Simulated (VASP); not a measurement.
Nb2Te5: single point with PBE

The system is Nb2Te5.

```
Nb Te
1.0
     0.00000    5.17064    5.17064
     5.17064    0.00000    5.17064
     5.17064    5.17064    0.00000
Nb Te
2 5
Direct
  0.00000 0.00000 0.00000
  0.50000 0.50000 0.50000
  0.85730 0.85730 0.85730
  0.85730 0.85730 0.42809
  0.85730 0.42809 0.85730
  0.42809 0.85730 0.85730
  0.25000 0.25000 0.25000
```

The cell was generated, and may not be a known phase.

- Program: VASP 6.6.1
- Task: single point
- Functional: PBE
- Potentials or basis: VASP PAW PBE potentials, release 64 (Nb_sv, Te)
- Cutoff: 500 eV
- k mesh: 3 × 3 × 3
- Occupations: gaussian, width 0.2 eV
- Spin: no spin polarisation
- Dipole correction: no
- Further INCAR settings: ALGO = Normal; EDIFF = 1e-06; NBANDS = 37

- Pressure: 0.2 GPa
- Largest force: 0.100 eV/Å
- Band gap on the k mesh: zero (bands 28 and 29 overlap by 0.06 eV)

Forces in eV/Å, atoms in the order of the input:
```
Nb   0.000  0.000  0.000
Nb   0.000  0.000  0.000
Te   0.058  0.058  0.058
Te  -0.058 -0.058  0.058
Te  -0.058  0.058 -0.058
Te   0.058 -0.058 -0.058
Te   0.000  0.000  0.000
```

Levels at points of the mesh, in eV from the Fermi level:
```csv
k point,band 25,band 26,band 27,band 28,band 29,band 30
"(0.00, 0.00, 0.00)",-0.63,-0.16,0.12,0.12,0.17,0.17
```

Run time: 2.2 min on 1 thread of Intel(R) Xeon(R) Processor (Emerald Rapids), with other jobs on the host, peak memory 0.4 GiB.

Caveat: spin-orbit coupling is left out, which moves the levels of the heavy elements.
